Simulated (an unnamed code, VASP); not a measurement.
GaGe in VASP and in the unnamed code

The input POSCAR:

```
GaGe
1.0
    3.6684400653      0.0000000000      0.0000000000
    0.0000000000      3.6684400653      0.0000000000
    0.0000000000      0.0000000000      3.6684400653
Ga Ge
1 1
Direct
    0.0000000000      0.0000000000      0.0000000000
    0.5000000000      0.5000000000      0.5000000000
```

The input INCAR.step1:

```
PREC     = Accurate       # precision mode
ENCUT    = 520            # plane-wave cutoff, eV
ISMEAR   = 0              # smearing method
SIGMA    = 0.1            # smearing width, eV
LREAL    = F              # projectors in reciprocal space
LASPH    = T              # aspherical terms in the spheres
NELM     = 80             # most SCF steps
NBANDS   = 20             # bands
GGA      = PE             # functional
ALGO     = Normal         # electronic algorithm
EDIFF    = 1E-4           # SCF threshold, eV
LWAVE    = T              # write WAVECAR
LCHARG   = F              # write CHGCAR
```

Contents of INCAR.step2:

```
PREC     = Accurate       # precision mode
ENCUT    = 520            # plane-wave cutoff, eV
EDIFF    = 1E-6           # SCF threshold, eV
ISMEAR   = 0              # smearing method
SIGMA    = 0.1            # smearing width, eV
LREAL    = F              # projectors in reciprocal space
LASPH    = T              # aspherical terms in the spheres
NELM     = 80             # most SCF steps
ALGO     = Normal         # electronic algorithm
ISIF     = 2              # what is computed and relaxed
LWAVE    = F              # write WAVECAR
LCHARG   = T              # write CHGCAR
METAGGA  = R2SCAN         # meta-GGA
LMIXTAU  = T            
LELF     = T              # ELF
LVHAR    = T            
NBANDS   = 20             # bands
ISTART   = 1
```

The input KPOINTS:

```
Automatic mesh
0
Gamma
  6 6 6
```

Input for the unnamed code:

```yaml
crystal:
  lattice:
    - [3.6684400653, 0.0, 0.0]
    - [0.0, 3.6684400653, 0.0]
    - [0.0, 0.0, 3.6684400653]
  atoms:
    - { symbol: Ga, position: [0.0, 0.0, 0.0] }
    - { symbol: Ge, position: [0.5, 0.5, 0.5] }
basis:
  ecutwfc: 500
kpoints:
  mp_grid: { grid: [6, 6, 6] }
hamiltonian:
  xc: r2scan
scf:
  occupations: { method: gaussian, width: 0.1 }
  lower_state_search: "off"
output:
  forces: true
  stress: true
  eigenvalues: true
```

Alike in both runs: task single point; functional r2SCAN; k mesh 6 × 6 × 6; occupations gaussian, width 0.1 eV; no spin polarisation.

```csv
,VASP,unnamed code
version,VASP 6.6.1,unnamed code
potentials or method,"VASP PAW PBE potentials, release 64 (Ga_d, Ge_d)","scalar-relativistic, plane waves, PAW"
plane-wave cutoff (eV),520,500
valence electrons in the cell,27,27
```

```csv
,VASP,unnamed code,unnamed code less VASP
gap on the k mesh at the Fermi level (eV),none,none,-
pressure (GPa),-9.0,-9.0,0.00
```

VASP's potentials were made for PBE, not for r2SCAN. A gap of «none» marks a metal or a gap that the smearing closes.

Time and hardware:

- unnamed code: 2 s of wall time on 1 thread of an Intel Xeon 6975P-C (Granite Rapids), started by `dft run input.yaml --threads 1 --pin off --max-ram 2560MiB --backend cpu --events-out ev --progress --plain --runs-dir out`.

Each time is that of a single run on a shared host, so it is rough. A run may also have computed things that aren't shown. The unnamed code was a development build.
